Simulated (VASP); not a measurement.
Write the native input for VASP 6.6.1 that does the following.

- Task: single point
- Functional: LDA
- Potentials or basis: VASP PAW LDA potentials, release 64 (Si)
- Cutoff: 500 eV
- k mesh: 10 × 10 × 10
- Occupations: gaussian, width 0.02 eV
- Spin: no spin polarisation
- Dipole correction: no
- Further INCAR settings: ALGO = Normal; EDIFF = 1e-06; NBANDS = 11

The structure of Si lies in POSCAR:

```
Si
1.0
    0.0000000000      2.7007329052      2.7007329052
    2.7007329052      0.0000000000      2.7007329052
    2.7007329052      2.7007329052      0.0000000000
Si
2
Direct
    0.0000000000      0.0000000000      0.0000000000
    0.2500000000      0.2500000000      0.2500000000
```

The input as run:

INCAR

```
PREC = Accurate
ENCUT = 500
EDIFF = 1E-6
ISMEAR = 0
SIGMA = 0.02
LREAL = False
LASPH = True
NELM = 120
ALGO = Normal
ISIF = 2
LWAVE = False
LCHARG = False
GGA = CA
NBANDS = 11
GGA_COMPAT = False
```

KPOINTS

```
Automatic mesh
0
Gamma
  10 10 10
```

Potentials or basis: VASP PAW LDA potentials, release 64 (Si).

The run is started by

```bash
$ cat potpaw_LDA.64/Si/POTCAR > POTCAR
$ mpirun -np 1 vasp_std > vasp.out
```

It gave:

```
Pressure               : 0.1 GPa
Band gap on the k mesh : 0.45 eV (least direct gap 2.53 eV)
```

It took 14 s on 1 thread of Intel Xeon 8481C, with other jobs on the host, peak memory 0.14 GiB.
